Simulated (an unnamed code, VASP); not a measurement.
## H3CCl in VASP and in the unnamed code

POSCAR

```
H3CCl
1.0
   12.7670747303      0.0000000000      0.0000000000
    0.0000000000     13.2670747303      0.0000000000
    0.0000000000      0.0000000000     13.7670747303
C Cl H
1 1 3
Direct
    0.4997062000      0.5144820300      0.4958349800
    0.5376077000      0.3998786100      0.5547683200
    0.5573829700      0.5725611400      0.5133681500
    0.4222247800      0.5361908900      0.5224470100
    0.4974747500      0.5011174100      0.4174960600
```

The input INCAR.step1:

```
SYSTEM = H3CCl
PREC = Accurate
ENCUT = 520
EDIFF = 1E-5
ISMEAR = 0
SIGMA = 0.005
LREAL = .False.
LASPH = .True.
NELM = 120
ALGO = Normal
ISIF = 2
LWAVE = .True.
LCHARG = .False.
GGA = PE
NBANDS = 15
GGA_COMPAT = .False.
NELMDL = -8
```

The input INCAR.step2:

```
SYSTEM = H3CCl
PREC = Accurate
ENCUT = 520
EDIFF = 1E-6
ISMEAR = 0
SIGMA = 0.005
LREAL = .False.
LASPH = .True.
NELM = 120
ALGO = Normal
ISIF = 2
LWAVE = .False.
LCHARG = .False.
GGA = PE
LHFCALC = .True.
HFSCREEN = 0.2079
PRECFOCK = Normal
IVDW = 12
VDW_S6 = 1.0
VDW_S8 = 2.31
VDW_A1 = 0.383
VDW_A2 = 5.685
ISTART = 1
NBANDS = 15
GGA_COMPAT = .False.
```

KPOINTS

```
regular mesh
0
Gamma
  1 1 1
  0 0 0
```

Input for the unnamed code:

```yaml
crystal:
  lattice:
    - [12.7670747303, 0.0, 0.0]
    - [0.0, 13.2670747303, 0.0]
    - [0.0, 0.0, 13.7670747303]
  atoms:
    - { symbol: C, position: [0.4997062, 0.51448203, 0.49583498] }
    - { symbol: Cl, position: [0.5376077, 0.39987861, 0.55476832] }
    - { symbol: H, position: [0.55738297, 0.57256114, 0.51336815] }
    - { symbol: H, position: [0.42222478, 0.53619089, 0.52244701] }
    - { symbol: H, position: [0.49747475, 0.50111741, 0.41749606] }
hamiltonian:
  xc: hse06
  dispersion: d3bj
kpoints:
  mp_grid: { grid: [1, 1, 1] }
scf:
  occupations: { method: gaussian, width: 0.005 }
  max_iter: 140
  lower_state_search: "off"
output:
  forces: false
```

Alike in both runs: task single point; functional HSE06; dispersion D3(BJ); k mesh 1 × 1 × 1; occupations gaussian, width 0.005 eV; no spin polarisation.

```csv
,VASP,unnamed code
version,VASP 6.6.1,unnamed code
potentials or method,"VASP PAW PBE potentials, release 64 (C, Cl, H)","scalar-relativistic, plane waves, PAW"
plane-wave cutoff (eV),520,420
valence electrons in the cell,14,14
```

|  | VASP | unnamed code | unnamed code less VASP |
| --- | --- | --- | --- |
| gap on the k mesh at the Fermi level (eV) | 7.55 | 7.54 | -0.004 |

How long it took:

|  | VASP | unnamed code |
| --- | --- | --- |
| wall time | not given | 3.4 s |
| run on | 1 core | 2 threads |
| processor | Intel Xeon (Emerald Rapids) | AMD EPYC 7R13 (Zen 3) |
| GPUs | none | 1 NVIDIA H100 GPU |
| launch command | `mpirun -np 1 vasp_gam > vasp.out` | not recorded |

Each run was timed once on a shared host, so it is rough. A run may also have computed things that aren't shown. The unnamed code was a development build. These times show the scale of the cost.
